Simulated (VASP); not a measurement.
BAs, 4 atoms in the cell. The cell holds a slab with vacuum, 4 atoms: a = 3.375 Å, b = 3.375 Å, c = 17.500 Å, α = 90.00°, β = 90.00°, γ = 120.00°. 

```yaml
Program: VASP 6.6.1
Task: single point
Functional: PBE
Dispersion: D3(BJ)
Potentials_or_basis: VASP PAW PBE potentials, release 64 (B, As)
Cutoff: 420 eV
k_mesh: 9 × 9 × 1
Occupations: gaussian, width 0.05 eV
Spin: no spin polarisation
Dipole_correction: yes
Further_INCAR_settings: ALGO = Normal; EDIFF = 1e-06; NBANDS = 16; NELMDL = -8
```

Potentials or basis: VASP PAW PBE potentials, release 64 (B, As).

Command:

```console
$ cat potpaw_PBE.64/B/POTCAR potpaw_PBE.64/As/POTCAR > POTCAR
$ mpirun -np 1 vasp_std > vasp.out
```

Hardware: 1 thread of Intel Xeon 8481C, with other jobs on the host.

Task: Estimate the wall time of this run.

Result: It took 55 s on 1 thread of Intel Xeon 8481C (shared host), peak memory 0.26 GiB. Counts: scf iterations 22, k points 25.
